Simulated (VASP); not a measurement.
Here is a VASP 6.6.1 calculation.

Contents of INCAR:

```
SYSTEM = GaN
PREC     = Accurate       ! precision mode
ENCUT    = 520            ! plane-wave cutoff, eV
EDIFF    = 1E-6           ! SCF threshold, eV
ISMEAR   = 0              ! smearing method
SIGMA    = 0.01           ! smearing width, eV
LREAL    = .False.        ! projectors in reciprocal space
LASPH    = .True.         ! aspherical terms in the spheres
NELM     = 80             ! most SCF steps
ALGO     = Normal         ! electronic algorithm
ISIF     = 2              ! what is computed and relaxed
LWAVE    = .False.        ! write WAVECAR
LCHARG   = .False.        ! write CHGCAR
GGA      = PE             ! functional
NBANDS   = 16             ! bands
```

The input KPOINTS:

```
regular mesh
0
Gamma
  6 6 6
  0 0 0
```

The input POSCAR:

```
GaN
1.0
    0.0000000000      2.2489525411      2.2939315919
    2.2489525411      0.0000000000      2.2939315919
    2.2489525411      2.2489525411      0.0000000000
Ga N
1 1
Direct
    0.0000000000      0.0000000000      0.0000000000
    0.2500000000      0.2500000000      0.2500000000
```

Potentials or basis: VASP PAW PBE potentials, release 64 (Ga_d, N).

Run with:

```bash
$ cat potpaw_PBE.64/Ga_d/POTCAR potpaw_PBE.64/N/POTCAR > POTCAR
$ mpirun -np 1 vasp_std > vasp.out
```

Problem. Predict the band gap on the k mesh.

Solution. 1.60 eV.

Problem. Estimate the pressure.

Solution. 2.5 GPa.

Stress tensor (GPa, compression positive):
```
3.30 0.00 0.00
0.00 3.30 0.00
0.00 0.00 0.77
```

Caveat: the cell differs from its parent crystal (uniaxial z strain +2.0%); the structure was generated, so it needn't be the stable form of GaN.

The PBE single point behind this (2 atoms in its input) took 17 s on one MPI rank of Intel Xeon 8259CL. The host was shared with other jobs, which can slow a run.
